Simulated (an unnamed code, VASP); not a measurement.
**TlAg2S2 in VASP and in the unnamed code**

The input INCAR:

```
SYSTEM = TlAg2S2
PREC     = Accurate       ! precision mode
ENCUT    = 500            ! plane-wave cutoff, eV
EDIFF    = 1E-6           ! SCF threshold, eV
ISMEAR   = -1             ! smearing method
SIGMA    = 0.1            ! smearing width, eV
LREAL    = .False.        ! projectors in reciprocal space
LASPH    = .True.         ! aspherical terms in the spheres
NELM     = 120            ! most SCF steps
ALGO     = Normal         ! electronic algorithm
ISIF     = 2              ! what is computed and relaxed
LWAVE    = .False.        ! write WAVECAR
LCHARG   = .True.         ! write CHGCAR
GGA      = PE             ! functional
LELF     = .True.         ! ELF
LVHAR    = .True.       
NBANDS   = 58             ! bands
GGA_COMPAT= .False.
```

Contents of KPOINTS:

```
regular mesh
0
Gamma
  5 3 3
  0 0 0
```

File POSCAR:

```
TlAg2S2
1.0
    4.0623110000      0.0000000000      0.0000000000
    0.0000000000      8.0504030000      0.0000000000
   -1.9483180000      0.0000000000      6.3252630000
Ag Tl S
4 2 4
Direct
    0.6297000000      0.1511000000      0.4081000000
    0.3703000000      0.6511000000      0.0919000000
    0.3703000000      0.8489000000      0.5919000000
    0.6297000000      0.3489000000      0.9081000000
    0.0000000000      0.0000000000      0.0000000000
    0.0000000000      0.5000000000      0.5000000000
    0.2014000000      0.3705000000      0.2338000000
    0.7986000000      0.8705000000      0.2662000000
    0.7986000000      0.6295000000      0.7662000000
    0.2014000000      0.1295000000      0.7338000000
```

Input for the unnamed code:

```yaml
crystal:
  lattice:
    - [4.062311, 0.0, 0.0]
    - [0.0, 8.050403, 0.0]
    - [-1.948318, 0.0, 6.325263]
  atoms:
    - { symbol: Ag, position: [0.6297, 0.1511, 0.4081] }
    - { symbol: Ag, position: [0.3703, 0.6511, 0.0919] }
    - { symbol: Ag, position: [0.3703, 0.8489, 0.5919] }
    - { symbol: Ag, position: [0.6297, 0.3489, 0.9081] }
    - { symbol: Tl, position: [0.0, 0.0, 0.0] }
    - { symbol: Tl, position: [0.0, 0.5, 0.5] }
    - { symbol: S, position: [0.2014, 0.3705, 0.2338] }
    - { symbol: S, position: [0.7986, 0.8705, 0.2662] }
    - { symbol: S, position: [0.7986, 0.6295, 0.7662] }
    - { symbol: S, position: [0.2014, 0.1295, 0.7338] }
  symmetry: { tolerance: 0.0003 }
kpoints:
  mp_grid: { grid: [5, 3, 3], shift: [0, 0, 0] }
magnetization:
  spin_polarized: false
scf:
  occupations: { method: fermi_dirac }
hamiltonian:
  pseudopotentials: { kind: paw }
  xc: pbe
basis:
  ecutwfc: 420
output:
  forces: true
  stress: true
  eigenvalues: true
```

Alike in both runs: task single point; functional PBE; k mesh 5 × 3 × 3; no spin polarisation.

|  | VASP | unnamed code |
| --- | --- | --- |
| version | VASP 6.6.1 | unnamed code |
| potentials or method | VASP PAW PBE potentials, release 64 (Ag, Tl_d, S), cutoff 500 eV | PAW plane waves |
| occupations | fermi-dirac, width 0.1 eV | fermi-dirac |
| valence electrons in the cell | 94 | 126 |

VASP gave:

| Quantity | Value |
| --- | --- |
| gap on the k mesh at the Fermi level (eV) | none |
| pressure (GPa) | 7.3 |
| traceless stress, the component that is largest in VASP (GPa) | -7.56 |
| rms of the force components (eV/Å) | 0.902 |

What did the unnamed code give for the same quantities?

gap on the k mesh at the Fermi level (eV): none; pressure (GPa): 7.4; traceless stress, the component that is largest in VASP (GPa): -7.63; rms of the force components (eV/Å): 0.909.

Atom by atom the forces differ by 0.007 eV/Å (rms over components). A gap of «none» marks a metal or a gap that the smearing closes. VASP's potentials hold 94 valence electrons a cell and the unnamed code's 126, so a difference there can come from the potentials and not from the codes.

Neither program's run includes spin-orbit coupling.
